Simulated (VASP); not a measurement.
# InSe: single point with PBE+D3(BJ)

The system is InSe, a slab with vacuum.

```
Se In
1.0
     4.02661    0.00000    0.00000
    -2.01331    3.48715    0.00000
     0.00000    0.00000   28.27071
Se In
4 4
Direct
  0.00000 0.00000 0.15918
  0.00000 0.00000 0.34967
  0.22222 0.66667 0.47382
  0.22222 0.66667 0.66432
  0.66667 0.33333 0.20500
  0.66667 0.33333 0.30385
  0.55556 0.33333 0.51965
  0.55556 0.33333 0.61849
```

This cell differs from its parent crystal: layers slid over each other.

```
Program             : VASP 6.6.1
Task                : single point
Functional          : PBE
Dispersion          : D3(BJ)
Potentials or basis : VASP PAW PBE potentials, release 64 (Se, In_d)
Cutoff              : 520 eV
k mesh              : 9 × 9 × 1
Occupations         : gaussian, width 0.05 eV
Spin                : no spin polarisation
```

| Quantity | Value |
| --- | --- |
| Largest force | 0.076 eV/Å |
| Band gap on the k mesh | 1.21 eV (least direct gap 1.26 eV) |
| Dispersion energy per atom | -0.249 eV |

Forces in eV/Å, atoms in the order of the input:
```
Se  -0.001  0.000 -0.012
Se  -0.014  0.005  0.074
Se   0.014 -0.005 -0.074
Se   0.001  0.000  0.012
In  -0.001  0.000  0.014
In   0.004  0.000  0.025
In  -0.004  0.000 -0.025
In   0.001  0.000 -0.014
```

Levels at points of the mesh, in eV from the valence-band top:
```csv
k point,band 35,band 36,band 37,band 38,band 39,band 40,band 41,band 42
"(0.00, 0.00, 0.00)",-0.62,-0.59,-0.58,-0.04,1.21,1.69,2.58,2.65
```

It took 27 min on 1 thread of Intel Xeon 8481C, with other jobs on the host, peak memory 0.83 GiB.

Caveat: the cell differs from its parent crystal (layers slid over each other); spin-orbit coupling is left out, which moves the levels of the heavy elements.
